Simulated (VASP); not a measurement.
# MgO (Fm-3m) in VASP: a series of runs

Runs on MgO. Level: r2SCAN. Tasks: single point.

Everything below comes from runs of VASP 6.6.1. Logs are shortened: lines on timing, memory, paths and dates and some standing lists are left out, and cuts for length are marked.

### 1 The cell of the first run

It takes space group Fm-3m (No. 225, cubic). Conventional cell: a = 4.119 Å, b = 4.119 Å, c = 4.119 Å, α = 90.00°, β = 90.00°, γ = 90.00°. Mg (site symmetry m-3m) has 6 O at 2.06 Å within 2.7 Å. O (site symmetry m-3m) has 6 Mg at 2.06 Å within 2.7 Å.

### 2 Single point, r2SCAN (8.73 Å³/atom)

The input, POSCAR:

```
MgO
1.0
    0.0000000000      2.0592549491      2.0592549491
    2.0592549491      0.0000000000      2.0592549491
    2.0592549491      2.0592549491      0.0000000000
Mg O
1 1
Direct
    0.0000000000      0.0000000000      0.0000000000
    0.5000000000      0.5000000000      0.5000000000
```

The input, INCAR.step1:

```
SYSTEM = MgO
  PREC = Accurate
  ENCUT = 920
  ISMEAR = 0
  SIGMA = 0.02
  LREAL = .False.
  LASPH = .True.
  NELM = 120
  NBANDS = 15
  GGA = PE
  ALGO = Normal
  EDIFF = 1E-5
  LWAVE = .True.
  LCHARG = .False.
  GGA_COMPAT = .False.
```

The input, INCAR.step2:

```
SYSTEM = MgO
  PREC = Accurate
  ENCUT = 920
  EDIFF = 1E-6
  ISMEAR = 0
  SIGMA = 0.02
  LREAL = .False.
  LASPH = .True.
  NELM = 120
  ALGO = Normal
  ISIF = 2
  LWAVE = .False.
  LCHARG = .True.
  METAGGA = R2SCAN
  LMIXTAU = .True.
  LELF = .True.
  LVHAR = .True.
  NBANDS = 15
  ISTART = 1
  GGA_COMPAT = .False.
```

The input, KPOINTS:

```
Automatic mesh
0
Gamma
  10 10 10
  0 0 0
```

Potentials or basis: VASP PAW PBE potentials, release 64 (Mg_sv, O).

On the command line:

```
$ cat potpaw_PBE.64/Mg_sv/POTCAR potpaw_PBE.64/O/POTCAR > POTCAR
$ cp INCAR.step1 INCAR
$ mpirun -np 1 vasp_std > vasp.out
$ cp INCAR.step2 INCAR
$ mpirun -np 1 vasp_std > vasp.out
```

OUTCAR:

```text
SYSTEM = MgO
   PREC = Accurate
   ENCUT = 920
   EDIFF = 1E-6
   ISMEAR = 0
   LREAL = .False.
   LASPH = .True.
   NELM = 120
   ISIF = 2
   METAGGA = R2SCAN
   ISTART = 1

 ion  position               nearest neighbor table
   1  0.000  0.000  0.000-   2 2.06   2 2.06   2 2.06   2 2.06   2 2.06   2 2.06
   2  0.500  0.500  0.500-   1 2.06   1 2.06   1 2.06   1 2.06   1 2.06   1 2.06

  LATTYP: Found a face centered cubic cell.
 ALAT       =     4.1185098982

  Lattice vectors:

 A1 = (   0.0000000000,   2.0592549491,   2.0592549491)
 A2 = (   2.0592549491,   0.0000000000,   2.0592549491)
 A3 = (   2.0592549491,   2.0592549491,   0.0000000000)

Analysis of symmetry for initial positions (statically):
=====================================================================
 Subroutine PRICEL returns:
 Original cell was already a primitive cell.

 Routine SETGRP: Setting up the symmetry group for a
 face centered cubic supercell.

 Subroutine GETGRP returns: Found 48 space group operations
 (whereof 48 operations were pure point group operations)
 out of a pool of 48 trial point group operations.

The static configuration has the point symmetry O_h .

Analysis of symmetry for dynamics (positions and initial velocities):
=====================================================================
 Subroutine PRICEL returns:
 Original cell was already a primitive cell.

 Routine SETGRP: Setting up the symmetry group for a
 face centered cubic supercell.

 Subroutine GETGRP returns: Found 48 space group operations
 (whereof 48 operations were pure point group operations)
 out of a pool of 48 trial point group operations.

The dynamic configuration has the point symmetry O_h .

 Subroutine INISYM returns: Found 48 space group operations
 (whereof 48 operations are pure point group operations),
 and found     1 'primitive' translations

----------------------------------------------------------------------------------------

                                     Primitive cell

  volume of cell :      17.4647

  direct lattice vectors                    reciprocal lattice vectors
     0.000000000  2.059254949  2.059254949    -0.242806264  0.242806264  0.242806264
     2.059254949  0.000000000  2.059254949     0.242806264 -0.242806264  0.242806264
     2.059254949  2.059254949  0.000000000     0.242806264  0.242806264 -0.242806264

  length of vectors
     2.912226277  2.912226277  2.912226277     0.420552785  0.420552785  0.420552785

  position of ions in fractional coordinates (direct lattice)
     0.000000000  0.000000000  0.000000000
     0.500000000  0.500000000  0.500000000

  ion indices of the primitive-cell ions
   primitive index   ion index
                 1           1
                 2           2

----------------------------------------------------------------------------------------

 KPOINTS: Automatic mesh

Automatic generation of k-mesh.
 Grid dimensions read from file:
 generate k-points for:   10   10   10

 Generating k-lattice:

  Cartesian coordinates                     Fractional coordinates (reciprocal lattice)
    -0.024280626  0.024280626  0.024280626     0.100000000  0.000000000  0.000000000
     0.024280626 -0.024280626  0.024280626     0.000000000  0.100000000  0.000000000
     0.024280626  0.024280626 -0.024280626     0.000000000  0.000000000  0.100000000

  Length of vectors
     0.042055278  0.042055278  0.042055278

  Shift w.r.t. Gamma in fractional coordinates (k-lattice)
     0.000000000  0.000000000  0.000000000

 Subroutine IBZKPT returns following result:
 ===========================================

 Found     47 irreducible k-points:

 Following reciprocal coordinates:
            Coordinates               Weight
  0.000000  0.000000  0.000000      1.000000
  0.100000  0.000000  0.000000      8.000000
  0.200000  0.000000  0.000000      8.000000
  0.300000  0.000000  0.000000      8.000000
  0.400000  0.000000  0.000000      8.000000
  0.500000  0.000000  0.000000      4.000000
[... 16 lines left out ...]
  0.300000  0.300000  0.000000      6.000000
  0.400000  0.300000  0.000000     24.000000
 [... further k-points ...]
   k-points           NKPTS =     47   k-points in BZ     NKDIM =     47   number of bands    NBANDS=     15
   number of dos      NEDOS =    301   number of ions     NIONS =      2
   total plane-waves  NPLWV =  27000
   dimension x,y,z NGX =    30 NGY =   30 NGZ =   30
   dimension x,y,z NGXF=    60 NGYF=   60 NGZF=   60
   ions per type =               1   1
   NGX,Y,Z   is equivalent  to a cutoff of  17.13, 17.13, 17.13 a.u.
   NGXF,Y,Z  is equivalent  to a cutoff of  34.25, 34.25, 34.25 a.u.
 SYSTEM =  MgO
   PREC   = accura    normal or accurate (medium, high low for compatibility)
   ISTART =      1    job   : 0-new  1-cont  2-samecut
   ICHARG =      0    charge: 1-file 2-atom 10-const
   ISPIN  =      1    spin polarized calculation?
   LNONCOLLINEAR =      F non collinear calculations
   LSORBIT =      F    spin-orbit coupling
   LASPH  =      T    aspherical Exc in radial PAW
   ENCUT  =  920.0 eV  67.62 Ry    8.22 a.u.   7.20  7.20  7.20*2*pi/ulx,y,z
   NELM   =    120;   NELMIN=  2; NELMDL=  0     # of ELM steps
   EDIFF  = 0.1E-05   stopping-criterion for ELM
   LREAL  =      F    real-space projection
   EDIFFG = 0.1E-04   stopping-criterion for IOM
   NSW    =      0    number of steps for IOM
   IBRION =     -1    ionic relax: 0-MD 1-quasi-New 2-CG
   NFREE  =      0    steps in history (QN), initial steepest desc. (CG)
   ISIF   =      2    stress and relaxation
   ISYM   =      2    0-nonsym 1-usesym 2-fastsym
   POTIM  = 0.5000    time-step for ionic-motion
   TEBEG  =    0.0;   TEEND  =   0.0 temperature during run
   PSTRESS=    0.0 pullay stress
   NELECT =      16.0000    total number of electrons
   NUPDOWN=      -1.0000    fix difference up-down
   EMIN   =  10.00;   EMAX   =-10.00  energy-range for DOS
   EFERMI =   0.00;   METHOD = LEGACY
   ISMEAR =     0;   SIGMA  =   0.02  broadening in eV -4-tet -1-fermi 0-gaus
   EFERMI_NEDOS =   21; number of points for ismear=-14 and -15
   IALGO  =     38    algorithm
   IMIX   =      4    mixing-type and parameters
     AMIX     =   0.40;   BMIX     =  1.00
     AMIX_MAG =   1.60;   BMIX_MAG =  1.00
  volume/ion in A,a.u.               =       8.73        58.93
  Fermi-wavevector in a.u.,A,eV,Ry     =   1.589991  3.004648 34.396506  2.528072
  Thomas-Fermi vector in A             =   2.688755
   LORBIT       =      0    0 simple, 1 ext, 2 COOP (PROOUT), +10 PAW based schemes
   METAGGA = R2SCAN    functional components
   LHFCALC =     F    Hartree Fock is set to
   AEXX    =    0.0000 exact exchange contribution
   IVDW    =     0    specifies the selected vdW correction
   LEPSILON=     F    determine dielectric tensor
   LRPA    =     F    only Hartree local field effects (RPA)
 non-spin polarized calculation
 Gauss-broadening in eV      SIGMA  =   0.02
  energy-cutoff  :      920.00
  volume of cell :       17.46
 maximum number of plane-waves:      1122
 NGX is ok and might be reduce to    30

 number of electron      16.0000007 magnetization

 Free energy of the ion-electron system (eV)
  ---------------------------------------------------
  ext. energy  EPLUGINS =         0.00000000
  ---------------------------------------------------
  free energy    TOTEN  =       -16.11002923 eV

  energy without entropy =      -16.11002923  energy(sigma->0) =      -16.11002923

 E-fermi :   3.0934     XC(G=0): -12.4208

 val. band max:        2.9950248109   @ k =   0.0000   0.0000   0.0000
 cond. band min:       9.3474338871   @ k =   0.0000   0.0000   0.0000
 fundamental gap:      6.3524090762
 Fermi energy:         3.0933846604

 k-point     1 :       0.0000    0.0000    0.0000
  band No.  band energies     occupation
      1     -71.7311      2.00000
      2     -36.8111      2.00000
      3     -36.8111      2.00000
      4     -36.8111      2.00000
      5     -15.5478      2.00000
      6       2.9950      2.00000
      7       2.9950      2.00000
      8       2.9950      2.00000
      9       9.3474      0.00000
     10      20.2549      0.00000
     11      20.2549      0.00000
     12      20.2549      0.00000
     13      24.5636      0.00000
     14      26.4602      0.00000
     15      26.4602      0.00000

 k-point     2 :       0.1000    0.0000    0.0000
  band No.  band energies     occupation
      1     -71.7302      2.00000
      2     -36.8220      2.00000
      3     -36.8121      2.00000
      4     -36.8121      2.00000
      5     -15.4272      2.00000
      6       2.3504      2.00000
      7       2.9169      2.00000
      8       2.9169      2.00000
      9       9.9579      0.00000
     10      18.9890      0.00000
     11      20.5346      0.00000
     12      20.5346      0.00000
     13      25.8545      0.00000
     14      25.8545      0.00000
     15      26.3904      0.00000

 k-point     3 :       0.2000    0.0000    0.0000
  band No.  band energies     occupation
      1     -71.7273      2.00000
      2     -36.8505      2.00000
      3     -36.8146      2.00000
      4     -36.8146      2.00000
      5     -15.0960      2.00000
      6       0.9679      2.00000
      7       2.7189      2.00000
      8       2.7189      2.00000
      9      11.1600      0.00000
     10      17.5007      0.00000
     11      21.1456      0.00000
     12      21.1456      0.00000
     13      25.2021      0.00000
     14      25.2021      0.00000
     15      27.9618      0.00000
[... 343 lines left out ...]
 k-point    23 :       0.3000    0.3000    0.0000
  band No.  band energies     occupation
      1     -71.7214      2.00000
      2     -36.8751      2.00000
      3     -36.8347      2.00000
      4     -36.8347      2.00000
      5     -14.4484      2.00000
      6      -0.3268      2.00000
      7       1.9760      2.00000
      8       1.9760      2.00000
      9      13.6409      0.00000
     10      14.5353      0.00000
     11      19.4837      0.00000
     12      23.1132      0.00000
     13      23.1132      0.00000
     14      29.3331      0.00000
     15      33.5319      0.00000

 k-point    24 :       0.4000    0.3000    0.0000
  band No.  band energies     occupation
      1     -71.7192      2.00000
      2     -36.8884      2.00000
      3     -36.8417      2.00000
      4     -36.8385      2.00000
      5     -14.1805      2.00000
      6      -0.7945      2.00000
      7       1.5839      2.00000
      8       1.8136      2.00000
      9      14.0876      0.00000
     10      14.6322      0.00000
     11      18.6043      0.00000
     12      23.4764      0.00000
     13      23.7119      0.00000
     14      30.2107      0.00000
     15      32.9958      0.00000

 [... further k-points ...]
[... 5 lines left out ...]
  --------------------------------------------------------------------------------------
  -------------------------------------------------------------------------------------
  Total        1.3424138      1.3424138      1.3424138     -0.0000000      0.0000000      0.0000000
  in kB      123.1506343    123.1506343    123.1506343     -0.0000000      0.0000000      0.0000000
  external PRESSURE =     123.1506343 kB  Pullay stress =       0.0000000 kB

 VOLUME and BASIS-vectors are now :
 -----------------------------------------------------------------------------
  energy-cutoff  :      920.00
  volume of cell :       17.46
      direct lattice vectors                 reciprocal lattice vectors
     0.000000000  2.059254949  2.059254949    -0.242806264  0.242806264  0.242806264
     2.059254949  0.000000000  2.059254949     0.242806264 -0.242806264  0.242806264
     2.059254949  2.059254949  0.000000000     0.242806264  0.242806264 -0.242806264

 POSITION                                       TOTAL-FORCE (eV/Angst)
 -----------------------------------------------------------------------------------
      0.00000      0.00000      0.00000        -0.000000      0.000000      0.000000
      2.05925      2.05925      2.05925         0.000000      0.000000     -0.000000
 -----------------------------------------------------------------------------------
    total drift:                                0.000000      0.000000      0.000000

  FREE ENERGIE OF THE ION-ELECTRON SYSTEM (eV)
  ---------------------------------------------------
  free  energy   TOTEN  =       -16.1100292285 eV

  energy  without entropy=      -16.1100292285  energy(sigma->0) =      -16.11002923
```

Run time: 99 s. Hardware: 1 thread of AMD EPYC 7R13 (Zen 3), shared host; peak memory 0.15 GiB.

What came out:

| Quantity | Value |
| --- | --- |
| Free energy | -16.1100 eV |
| Pressure | 12.3 GPa |
| Band gap on the k mesh | 6.35 eV |

Levels at points of the mesh, in eV from the valence-band top:
```tsv
k point	band 5	band 6	band 7	band 8	band 9	band 10	band 11	band 12
(0.00, 0.00, 0.00)	-18.54	0.00	0.00	0.00	6.35	17.26	17.26	17.26
(0.50, 0.00, 0.00)	-17.08	-4.91	-0.75	-0.75	9.29	14.65	18.23	18.23
(0.50, 0.50, 0.00)	-16.86	-4.35	-1.46	-1.46	10.13	11.92	15.09	21.56
```

Caveat: the cell stands under pressure; the PAW data sets were made with another functional, which shifts forces and pressure a little. r2SCAN opens gaps a little over a GGA but as a rule still falls short of measured ones.

### 3 Single point, r2SCAN (8.45 Å³/atom)

This run uses another cell than the first one, of 8.45 Å³/atom.

The input, POSCAR:

```
MgO
1.0
    0.0000000000      2.0371107065      2.0371107065
    2.0371107065      0.0000000000      2.0371107065
    2.0371107065      2.0371107065      0.0000000000
Mg O
1 1
Direct
    0.0000000000      0.0000000000      0.0000000000
    0.5000000000      0.5000000000      0.5000000000
```

The input, INCAR.step1:

```
SYSTEM = MgO
ALGO = Normal ; EDIFF = 1E-5
ENCUT = 920 ; GGA = PE
GGA_COMPAT = .False. ; ISMEAR = 0
LASPH = .True. ; LCHARG = .False.
LREAL = .False. ; LWAVE = .True.
NBANDS = 15 ; NELM = 120
PREC = Accurate ; SIGMA = 0.02
```

The input, INCAR.step2:

```
SYSTEM = MgO
ALGO = Normal ; EDIFF = 1E-6
ENCUT = 920 ; GGA_COMPAT = .False.
ISIF = 2 ; ISMEAR = 0
ISTART = 1 ; LASPH = .True.
LCHARG = .True. ; LELF = .True.
LMIXTAU = .True. ; LREAL = .False.
LVHAR = .True. ; LWAVE = .False.
METAGGA = R2SCAN ; NBANDS = 15
NELM = 120 ; PREC = Accurate
SIGMA = 0.02
```

The input, KPOINTS:

```
k-points
0
Gamma
  10 10 10
  0 0 0
```

Potentials or basis: VASP PAW PBE potentials, release 64 (Mg_sv, O).

On the command line:

```
$ cat potpaw_PBE.64/Mg_sv/POTCAR potpaw_PBE.64/O/POTCAR > POTCAR
$ cp INCAR.step1 INCAR
$ mpirun -np 1 vasp_std > vasp.out
$ cp INCAR.step2 INCAR
$ mpirun -np 1 vasp_std > vasp.out
```

Run time: 66 s. Hardware: 1 thread of Intel Xeon Platinum 8488C (Sapphire Rapids), shared host; peak memory 0.17 GiB.

The run converged. Its results:

```yaml
Free_energy: -16.0533 eV
Pressure: 19.7 GPa
Band_gap_on_the_k_mesh: 6.71 eV
```

Levels at points of the mesh, in eV from the valence-band top:
```tsv
k point	band 5	band 6	band 7	band 8	band 9	band 10	band 11	band 12
(0.00, 0.00, 0.00)	-18.72	0.00	0.00	0.00	6.71	17.45	17.45	17.45
(0.50, 0.00, 0.00)	-17.17	-5.06	-0.80	-0.80	9.51	15.05	18.59	18.59
(0.50, 0.50, 0.00)	-16.95	-4.49	-1.51	-1.51	10.17	12.31	15.47	22.10
```

Caveat: the cell stands under pressure; the PAW data sets were made with another functional, which shifts forces and pressure a little. r2SCAN opens gaps a little over a GGA but as a rule still falls short of measured ones.

(Part 1 of 2 ends here.)
